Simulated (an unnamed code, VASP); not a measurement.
**Two plane-wave programs on MgI2**

```xyz
3
Lattice="2.0275 1.1706 7.2554 -2.0275 1.1706 7.2554 0.0000 -2.3411 7.2554" Properties=species:S:1:pos:R:3 pbc="T T T"
Mg    0.0000    0.0000   -0.0002
I     0.0000    0.0000    9.0965
I     0.0000    0.0000    5.4145
```

Alike in both runs: task single point; functional PBEsol; k mesh 6 × 6 × 6; occupations gaussian, width 0.2 eV; no spin polarisation.

|  | VASP | unnamed code |
| --- | --- | --- |
| version | VASP 6.6.1 | unnamed code |
| potentials or method | VASP PAW PBE potentials, release 64 (Mg, I) | plane waves |
| plane-wave cutoff (eV) | 600 | 420 |
| valence electrons in the cell | 16 | 44 |

|  | VASP | unnamed code | unnamed code less VASP |
| --- | --- | --- | --- |
| gap on the k mesh at the Fermi level (eV) | 2.65 | 2.66 | +0.010 |
| pressure (GPa) | -0.4 | -0.3 | +0.03 |
| traceless stress, the component that is largest in VASP (GPa) | 0.16 | 0.15 | -0.007 |
| rms of the force components (eV/Å) | 0.031 | 0.029 | -0.0017 |

VASP's potentials were made for PBE, not for PBEsol. Atom by atom the forces differ by 0.002 eV/Å (rms over components). VASP's potentials hold 16 valence electrons a cell and the unnamed code's 44, so a difference there can come from the potentials and not from the codes.

Neither program's run includes spin-orbit coupling.

Run times:

- unnamed code: 7 s of wall time on 4 threads (processor not recorded), started by `dft run input.yaml --threads 4 --pin off --max-ram 3686MiB --backend cpu --events-out ev --progress --plain --runs-dir out`.

Each time is that of a single run on a shared host, so it is rough. A time includes anything else that the run computed. The unnamed code was a development build.
